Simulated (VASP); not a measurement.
# KBr (F-43m) in VASP: further runs, part 2 of 2

VASP 6.6.1. The steps go on from the part before.

## 3. Single point, LDA

Input file INCAR:

```
PREC     = Accurate       # precision mode
ENCUT    = 520            # plane-wave cutoff, eV
EDIFF    = 1E-7           # SCF threshold, eV
ISMEAR   = 0              # smearing method
SIGMA    = 0.01           # smearing width, eV
LREAL    = F              # projectors in reciprocal space
LASPH    = T              # aspherical terms in the spheres
NELM     = 80             # most SCF steps
ALGO     = Normal         # electronic algorithm
ISIF     = 2              # what is computed and relaxed
LWAVE    = F              # write WAVECAR
LCHARG   = F              # write CHGCAR
NBANDS   = 15             # bands
```

Input file KPOINTS:

```
Automatic mesh
0
Gamma
  6 6 6
```

Input file POSCAR:

```
KBr
1.0
    0.0000000000      3.6882992699      3.6882992699
    3.6882992699      0.0000000000      3.6882992699
    3.6882992699      3.6882992699      0.0000000000
K Br
1 1
Direct
    0.0000000000      0.0000000000      0.0000000000
    0.2500000000      0.2500000000      0.2500000000
```

Potentials or basis: VASP PAW LDA potentials, release 64 (K_sv, Br).

Run with:

```sh
> cat potpaw_LDA.64/K_sv/POTCAR potpaw_LDA.64/Br/POTCAR > POTCAR
> mpirun -np 1 vasp_std > vasp.out
```

OUTCAR:

```text
PREC = Accurate
   ENCUT = 520
   EDIFF = 1E-7
   ISMEAR = 0
   LREAL = F
   LASPH = T
   NELM = 80
   ISIF = 2

 ion  position               nearest neighbor table
   1  0.000  0.000  0.000-   2 3.19   2 3.19   2 3.19   2 3.19
   2  0.250  0.250  0.250-   1 3.19   1 3.19   1 3.19   1 3.19

  LATTYP: Found a face centered cubic cell.
 ALAT       =     7.3765985398

  Lattice vectors:

[... 460 lines left out ...]
     13       5.7759      0.00000
     14       6.1201      0.00000
     15       6.7252      0.00000

------------------------ aborting loop because EDIFF is reached ----------------------------------------

  FORCE on cell =-STRESS in cart. coord.  units (eV):
  Direction    XX          YY          ZZ          XY          YZ          ZX
  --------------------------------------------------------------------------------------
  -------------------------------------------------------------------------------------
  Total       -0.6183100     -0.6183100     -0.6183100      0.0000000      0.0000000      0.0000000
  in kB       -9.8720740     -9.8720740     -9.8720740      0.0000000      0.0000000      0.0000000
  external PRESSURE =      -9.8720740 kB  Pullay stress =       0.0000000 kB

 VOLUME and BASIS-vectors are now :
 -----------------------------------------------------------------------------
  energy-cutoff  :      520.00
  volume of cell :      100.35
      direct lattice vectors                 reciprocal lattice vectors
     0.000000000  3.688299270  3.688299270    -0.135563837  0.135563837  0.135563837
     3.688299270  0.000000000  3.688299270     0.135563837 -0.135563837  0.135563837
     3.688299270  3.688299270  0.000000000     0.135563837  0.135563837 -0.135563837

 POSITION                                       TOTAL-FORCE (eV/Angst)
 -----------------------------------------------------------------------------------
      0.00000      0.00000      0.00000         0.000000     -0.000000     -0.000000
      1.84415      1.84415      1.84415        -0.000000      0.000000      0.000000
 -----------------------------------------------------------------------------------
    total drift:                               -0.000000     -0.000000     -0.000000

  FREE ENERGIE OF THE ION-ELECTRON SYSTEM (eV)
  ---------------------------------------------------
  free  energy   TOTEN  =        -6.4716037308 eV

  energy  without entropy=       -6.4716037308  energy(sigma->0) =       -6.47160373
```

OSZICAR:

```text
N       E                     dE             d eps       ncg     rms          rms(c)
DAV:   1     0.106007346102E+03    0.10601E+03   -0.63160E+03   480   0.884E+02
DAV:   2     0.145322571365E+01   -0.10455E+03   -0.96727E+02   641   0.235E+02
DAV:   3    -0.643028769860E+01   -0.78835E+01   -0.78490E+01   634   0.541E+01
DAV:   4    -0.680883813027E+01   -0.37855E+00   -0.37841E+00   849   0.105E+01
DAV:   5    -0.681066695904E+01   -0.18288E-02   -0.18288E-02   641   0.763E-01    0.327E+00
DAV:   6    -0.651342695370E+01    0.29724E+00   -0.38119E-01   634   0.259E+00    0.233E+00
DAV:   7    -0.646466677736E+01    0.48760E-01   -0.15121E-01   655   0.183E+00    0.115E+00
DAV:   8    -0.647011449405E+01   -0.54477E-02   -0.19176E-02   646   0.896E-01    0.205E-01
DAV:   9    -0.647057663592E+01   -0.46214E-03   -0.88932E-04   669   0.159E-01    0.119E-01
DAV:  10    -0.647158734659E+01   -0.10107E-02   -0.56285E-04   494   0.106E-01    0.360E-02
DAV:  11    -0.647159812556E+01   -0.10779E-04   -0.45864E-05   663   0.391E-02    0.148E-02
DAV:  12    -0.647160357170E+01   -0.54461E-05   -0.92345E-06   515   0.172E-02    0.238E-03
DAV:  13    -0.647160370283E+01   -0.13113E-06   -0.25493E-07   685   0.300E-03    0.678E-04
DAV:  14    -0.647160373085E+01   -0.28017E-07   -0.21174E-08   422   0.105E-03
   1 F= -.64716037E+01 E0= -.64716037E+01  d E =-.173503E-28
```

stdout:

```text
POSCAR found type information on POSCAR K Br
 POSCAR found :  2 types and       2 ions
 scaLAPACK will be used
 LDA part: xc-table for (Slater(with rela. corr.)+CA(PZ))
 , standard interpolation
 POSCAR, INCAR and KPOINTS ok, starting setup
 FFT: planning ... GRIDC
 FFT: planning ... GRID_SOFT
 FFT: planning ... GRID
 WAVECAR not read
 entering main loop
```

Wall time 28 s (1 thread of Intel Xeon Platinum 8488C (Sapphire Rapids), shared host); peak memory 0.19 GiB.

Results:

| Quantity | Value |
| --- | --- |
| Free energy | -6.4716 eV |
| Pressure | -1.0 GPa |
| Band gap on the k mesh | 3.99 eV (least direct gap 4.01 eV) |

Levels at points of the mesh, in eV from the valence-band top:
```csv
k point,band 4,band 5,band 6,band 7,band 8,band 9,band 10,band 11,band 12,band 13
"(0.00, 0.00, 0.00)",-11.16,-11.16,-0.02,-0.02,-0.02,3.99,8.43,8.43,9.41,9.41
"(0.50, 0.00, 0.00)",-11.17,-10.96,-0.42,0.00,0.00,6.26,6.72,7.99,7.99,9.43
"(0.50, 0.50, 0.00)",-11.18,-10.89,-0.46,-0.02,-0.02,5.82,6.93,8.67,9.28,9.28
```

Caveat: the structure was generated, so it needn't be the stable form of KBr. A k mesh can miss the band edges.

## 4. Single point, r2SCAN

POSCAR is that of step 3.

Input file INCAR.step1:

```
SYSTEM = KBr
  PREC = Accurate
  ENCUT = 520
  ISMEAR = 0
  SIGMA = 0.01
  LREAL = .False.
  LASPH = .True.
  NELM = 100
  NBANDS = 15
  GGA = PE
  ALGO = Normal
  EDIFF = 1E-4
  LWAVE = .True.
  LCHARG = .False.
```

Input file INCAR.step2:

```
SYSTEM = KBr
  PREC = Accurate
  ENCUT = 520
  EDIFF = 1E-6
  ISMEAR = 0
  SIGMA = 0.01
  LREAL = .False.
  LASPH = .True.
  NELM = 100
  ALGO = Normal
  ISIF = 2
  LWAVE = .False.
  LCHARG = .False.
  METAGGA = R2SCAN
  LMIXTAU = .True.
  NBANDS = 15
  ISTART = 1
```

Input file KPOINTS:

```
regular mesh
0
Gamma
  6 6 6
  0 0 0
```

Potentials or basis: VASP PAW PBE potentials, release 64 (K_sv, Br).

Run with:

```sh
> cat potpaw_PBE.64/K_sv/POTCAR potpaw_PBE.64/Br/POTCAR > POTCAR
> cp INCAR.step1 INCAR
> mpirun -np 1 vasp_std > vasp.out
> cp INCAR.step2 INCAR
> mpirun -np 1 vasp_std > vasp.out
```

Run time: 86 s. Hardware: 1 thread of Intel Xeon Platinum 8488C (Sapphire Rapids), shared host; peak memory 0.26 GiB.

Results (log left out):

| Item | Value |
| --- | --- |
| Free energy | -22.9674 eV |
| Pressure | 0.0 GPa |
| Band gap on the k mesh | 4.84 eV (least direct gap 4.86 eV) |

Levels at points of the mesh, in eV from the valence-band top:
```tsv
k point	band 4	band 5	band 6	band 7	band 8	band 9	band 10	band 11	band 12	band 13
(0.00, 0.00, 0.00)	-11.64	-11.64	-0.01	-0.01	-0.01	4.84	9.36	9.36	10.34	10.34
(0.50, 0.00, 0.00)	-11.64	-11.42	-0.38	0.00	0.00	7.18	7.48	8.89	8.89	10.40
(0.50, 0.50, 0.00)	-11.65	-11.35	-0.42	-0.02	-0.02	6.52	7.77	9.88	10.25	10.25
```

Caveat: the structure was generated, so it needn't be the stable form of KBr; the PAW data sets were made with another functional, which shifts forces and pressure a little. A k mesh can miss the band edges.

## 5. Single point, PBE, non-collinear spin, zero start, spin-orbit coupling

Input file INCAR:

```
ALGO = Normal
EDIFF = 1E-6
ENCUT = 520
GGA = PE
GGA_COMPAT = F
ISIF = 2
ISMEAR = 0
LASPH = T
LCHARG = F
LORBIT = 11
LORBMOM = T
LREAL = F
LSORBIT = T
LWAVE = F
MAGMOM = 0 0 0 0 0 0
NBANDS = 28
NELM = 150
PREC = Accurate
SIGMA = 0.01
```

Input file KPOINTS:

```
k-points
0
Gamma
  6 6 6
```

POSCAR is that of step 4.

Run with:

```sh
> cat potpaw_PBE.64/K_sv/POTCAR potpaw_PBE.64/Br/POTCAR > POTCAR
> mpirun -np 1 vasp_ncl > vasp.out
```

It took 3.3 min on 1 thread of Intel Xeon Platinum 8488C (Sapphire Rapids), shared host; peak memory 0.52 GiB.

It converged, with:

| Quantity | Value |
| --- | --- |
| Free energy | -6.0643 eV |
| Pressure | 0.3 GPa |
| Net moment | 0.00 μB per cell |
| Valence electrons inside the program's atomic spheres | K 7.56; Br 4.90 |

Moments on the atoms (μB; x, y, z):
```
K   0.00 0.00 0.00
Br  0.00 0.00 0.00
```

Caveat: the structure was generated, so it needn't be the stable form of KBr.

## 6. Single point, HSE06

POSCAR is that of step 5.

Input file INCAR.step1:

```
SYSTEM = KBr
ALGO = Normal ; EDIFF = 1E-5
ENCUT = 520 ; GGA = PE
ISIF = 2 ; ISMEAR = 0
LASPH = .TRUE. ; LCHARG = .FALSE.
LREAL = .FALSE. ; LWAVE = .TRUE.
NBANDS = 15 ; NELM = 100
PREC = Accurate ; SIGMA = 0.01
```

Input file INCAR.step2:

```
SYSTEM = KBr
ALGO = Normal ; EDIFF = 1E-7
ENCUT = 520 ; GGA = PE
HFSCREEN = 0.2079 ; ISIF = 2
ISMEAR = 0 ; ISTART = 1
LASPH = .TRUE. ; LCHARG = .FALSE.
LHFCALC = .TRUE. ; LREAL = .FALSE.
LWAVE = .FALSE. ; NBANDS = 15
NELM = 100 ; PREC = Accurate
PRECFOCK = Normal ; SIGMA = 0.01
```

Input file KPOINTS:

```
k-points
0
G
  4 4 4
  0 0 0
```

Potentials or basis: VASP PAW PBE potentials, release 64 (K_sv, Br).

Run with:

```sh
> cat potpaw_PBE.64/K_sv/POTCAR potpaw_PBE.64/Br/POTCAR > POTCAR
> cp INCAR.step1 INCAR
> mpirun -np 1 vasp_std > vasp.out
> cp INCAR.step2 INCAR
> mpirun -np 1 vasp_std > vasp.out
```

It took 9.8 min on 1 thread of Intel Xeon Platinum 8488C (Sapphire Rapids), shared host; peak memory 0.36 GiB.

The run converged. Its results:

- Free energy: -6.9720 eV
- Pressure: 0.2 GPa
- Band gap on the k mesh: 5.39 eV (least direct gap 5.40 eV)

Levels at points of the mesh, in eV from the valence-band top:
```tsv
k point	band 5	band 6	band 7	band 8	band 9	band 10	band 11	band 12
(0.00, 0.00, 0.00)	-12.11	-0.01	-0.01	-0.01	5.39	10.07	10.07	10.96
(0.50, 0.00, 0.00)	-11.89	-0.40	0.00	0.00	7.69	8.15	9.52	9.52
(0.50, 0.50, 0.00)	-11.82	-0.44	-0.02	-0.02	7.19	8.38	10.27	10.94
```

Caveat: the structure was generated, so it needn't be the stable form of KBr; the PAW data sets were made with another functional, which shifts forces and pressure a little. A k mesh can miss the band edges.

## 7. Overview

| level | potentials or basis | spin | k mesh | grid for exact exchange (PRECFOCK) | share of exact exchange | screening parameter | gap on the mesh (eV) | pressure (GPa) |
| --- | --- | --- | --- | --- | --- | --- | --- | --- |
| PBE | VASP PAW PBE potentials, release 64 (K_sv, Br) | off | 6 × 6 × 6 | - | - | - | 4.28 | 0.3 |
| LDA | VASP PAW LDA potentials, release 64 (K_sv, Br) | off | 6 × 6 × 6 | - | - | - | 3.99 | -1.0 |
| r2SCAN | VASP PAW PBE potentials, release 64 (K_sv, Br) | off | 6 × 6 × 6 | - | - | - | 4.84 | 0.0 |
| PBE | VASP PAW PBE potentials, release 64 (K_sv, Br) | non-collinear, zero start, SOC | 6 × 6 × 6 | - | - | - | - | 0.3 |
| HSE06 | VASP PAW PBE potentials, release 64 (K_sv, Br) | off | 4 × 4 × 4 | Normal | 0.25 | 0.2079 1/Å | 5.39 | 0.2 |

Alike in all rows: task single point; cell as given; cutoff (eV) 520; smearing gaussian 0.01 eV.

Caveats: the structure was generated, so it needn't be the stable form of KBr; the PAW data sets were made with another functional, which shifts forces and pressure a little (at least some runs).

Absolute energies hang on the potentials; compare differences alone.
